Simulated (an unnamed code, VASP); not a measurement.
## Two plane-wave programs on BC5

```
CELL_PARAMETERS angstrom
2.55155 0.00000 0.00000
-1.27578 2.20971 0.00000
0.00000 0.00000 6.39966
ATOMIC_POSITIONS crystal
C 0.00000 0.00000 0.91457
C 0.66667 0.33333 0.58136
C 0.00000 0.00000 0.66456
C 0.66667 0.33333 0.33903
C 0.33333 0.66667 0.25951
B 0.33333 0.66667 0.00759
```

Alike in both runs: task single point; functional PBE; k mesh 14 × 14 × 5; occupations fermi-dirac, width 0.02 eV; no spin polarisation.

|  | VASP | unnamed code |
| --- | --- | --- |
| version | VASP 6.6.1 | unnamed code |
| potentials or method | VASP PAW PBE potentials, release 64 (C, B) | scalar-relativistic, plane waves, PAW |
| plane-wave cutoff (eV) | 520 | 600 |
| valence electrons in the cell | 23 | 23 |

The unnamed code gave:

* pressure (GPa): -0.2
* traceless stress, the component that is largest in VASP (GPa): -6.69
* rms of the force components (eV/Å): 0.735

Estimate VASP's values.

pressure (GPa): 0.2; traceless stress, the component that is largest in VASP (GPa): -6.72; rms of the force components (eV/Å): 0.735.

Atom by atom the forces differ by 0.004 eV/Å (rms over components). The functional is the same, so the differences come from potentials, cutoffs and numerics. The unnamed code's warnings: stress scf threshold loose.

How long it took:

|  | VASP | unnamed code |
| --- | --- | --- |
| wall time | not given | 7 s |
| run on | 1 core | 4 threads |
| processor | Intel Xeon Platinum 8559C (Emerald Rapids) | AMD EPYC (Zen 3) |
| launch command | `mpirun -np 1 vasp_std > vasp.out` | `dft run input.yaml --threads 4 --pin off --max-ram 12288MiB --backend cpu --events-out ev --progress --plain --runs-dir out` |

Each time is that of a single run on a shared host, so it is rough. A time includes anything else that the run computed. The unnamed code was a development build. These times show the scale of the cost.
